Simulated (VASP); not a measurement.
Si24H6CCl5F4, 40 atoms in the cell. The cell holds a slab with vacuum, 40 atoms: a = 11.519 Å, b = 7.679 Å, c = 19.579 Å, α = 90.00°, β = 90.00°, γ = 60.00°. 

```yaml
Program: VASP 6.6.1
Task: single point
Functional: PBEsol
Potentials_or_basis: VASP PAW PBE potentials, release 64 (H, Si, Cl, C, F)
Cutoff: 520 eV
k_mesh: 1 × 2 × 1
Occupations: gaussian, width 0.05 eV
Spin: collinear spin
Dipole_correction: no
Further_INCAR_settings: LREAL = Auto; ALGO = Normal; EDIFF = 1e-07; NBANDS = 114
```

Potentials or basis: VASP PAW PBE potentials, release 64 (H, Si, Cl, C, F).

The run is started by

```console
$ cat potpaw_PBE.64/H/POTCAR potpaw_PBE.64/Si/POTCAR potpaw_PBE.64/Cl/POTCAR potpaw_PBE.64/C/POTCAR potpaw_PBE.64/F/POTCAR > POTCAR
$ mpirun -np 1 vasp_std > vasp.out
```

Hardware: 1 × NVIDIA H100 80GB with 1 thread of AMD EPYC 7R13 Processor (Zen 3), with other jobs on the host.

**Question.** How long does it take, and how much memory?

**Answer.** Run time: 7.5 min on 1 × NVIDIA H100 80GB with 1 thread of AMD EPYC 7R13 Processor (Zen 3) (shared host), peak memory 2.7 GiB. Counts: scf iterations 54, k points 2.
